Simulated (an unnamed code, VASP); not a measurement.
## V2Br in VASP and in the unnamed code

```xyz
3
Lattice="4.3742 0.0000 0.0000 -2.1871 3.7882 0.0000 0.0000 0.0000 2.9247" Properties=species:S:1:pos:R:3 pbc="T T T"
V     0.0000    2.5255    1.4623
V     2.1871    1.2627    1.4623
Br    0.0000    0.0000    0.0000
```

Alike in both runs: functional PBE; k mesh 6 × 6 × 6; occupations gaussian, width 0.1 eV; no spin polarisation.

The unnamed code relaxed the structure, and its values are those at the end. VASP's run is a single point on that final structure, the one shown.

|  | VASP | unnamed code |
| --- | --- | --- |
| version | VASP 6.6.1 | unnamed code |
| potentials or method | VASP PAW PBE potentials, release 64 (V_sv, Br) | scalar-relativistic, plane waves, PAW |
| plane-wave cutoff (eV) | 520 | 420 |
| valence electrons in the cell | 33 | 33 |

The unnamed code gave:

- gap on the k mesh at the Fermi level (eV): none
- pressure (GPa): 0.0

**Question.** What did VASP give for the same quantities?

**Answer.** gap on the k mesh at the Fermi level (eV): none; pressure (GPa): 0.1.

A gap of «none» marks a metal or a gap that the smearing closes. With one functional, cell and mesh, what is left measures potentials, basis and numerics.

Cost of the runs:

|  | VASP | unnamed code |
| --- | --- | --- |
| wall time | not given | 7.8 s |
| run on | 1 core | 1 thread |
| processor | Intel Xeon 8259CL | Arm Neoverse V2 |
| launch command | `mpirun -np 1 vasp_std > vasp.out` | `dft run input.yaml --threads 1 --pin off --max-ram 2560MiB --backend cpu --events-out ev --progress --plain --runs-dir out` |

Each run was timed once on a shared host, so it is rough. The unnamed code's time covers its whole relaxation, of 4 steps. The unnamed code was a development build. These times show the scale of the cost.
